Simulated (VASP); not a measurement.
Here is a VASP 6.6.1 calculation.

INCAR

```
PREC     = Accurate       # precision mode
ENCUT    = 500            # plane-wave cutoff, eV
EDIFF    = 1E-6           # SCF threshold, eV
ISMEAR   = 0              # smearing method
SIGMA    = 0.05           # smearing width, eV
LREAL    = F              # projectors in reciprocal space
LASPH    = T              # aspherical terms in the spheres
NELM     = 200            # most SCF steps
ALGO     = Normal         # electronic algorithm
ISIF     = 2              # what is computed and relaxed
LWAVE    = F              # write WAVECAR
LCHARG   = F              # write CHGCAR
ISPIN    = 2              # spin polarisation
MAGMOM   = 1.04 -0.03     # initial moments
LORBIT   = 11             # projections on sites
LMAXMIX  = 4              # l up to which the mixer works
LDAU     = T              # DFT+U
LDAUTYPE = 1            
LDAUL    = 2 -1           # shell
LDAUU    = 2 0            # U, eV
LDAUJ    = 0.5 0        
LDAUPRINT= 1            
GGA      = PS             # functional
NBANDS   = 20             # bands
GGA_COMPAT= F
```

KPOINTS

```
regular mesh
0
Gamma
  6 6 6
```

File POSCAR:

```
MnS
1.0
    0.0000000000      2.6122498900      2.6122498900
    2.6122498900      0.0000000000      2.6122498900
    2.6122498900      2.6122498900      0.0000000000
Mn S
1 1
Direct
    0.0000000000      0.0000000000      0.0000000000
    0.5000000000      0.5000000000      0.5000000000
```

Potentials or basis: VASP PAW PBE potentials, release 64 (Mn_pv, S).

The run is started by

```sh
$ cat potpaw_PBE.64/Mn_pv/POTCAR potpaw_PBE.64/S/POTCAR > POTCAR
$ mpirun -np 1 vasp_std > vasp.out
```

(1) Estimate the site moments.

(2) What does it give for the pressure?

(3) Estimate the net moment.

Answers

(1) Mn +4.44; S +0.11 μB.

(2) -3.7 GPa.

(3) 4.92 μB per cell.

Caveat: the cell stands under tension; the PAW data sets were made with another functional, which shifts forces and pressure a little; a cell with one magnetic atom can't hold antiferromagnetic order, which such compounds often take.

The PBEsol+U single point behind this (2 atoms in its input) took 66 s (wall time) on one MPI rank of Intel Xeon 8481C. The host was shared with other jobs.
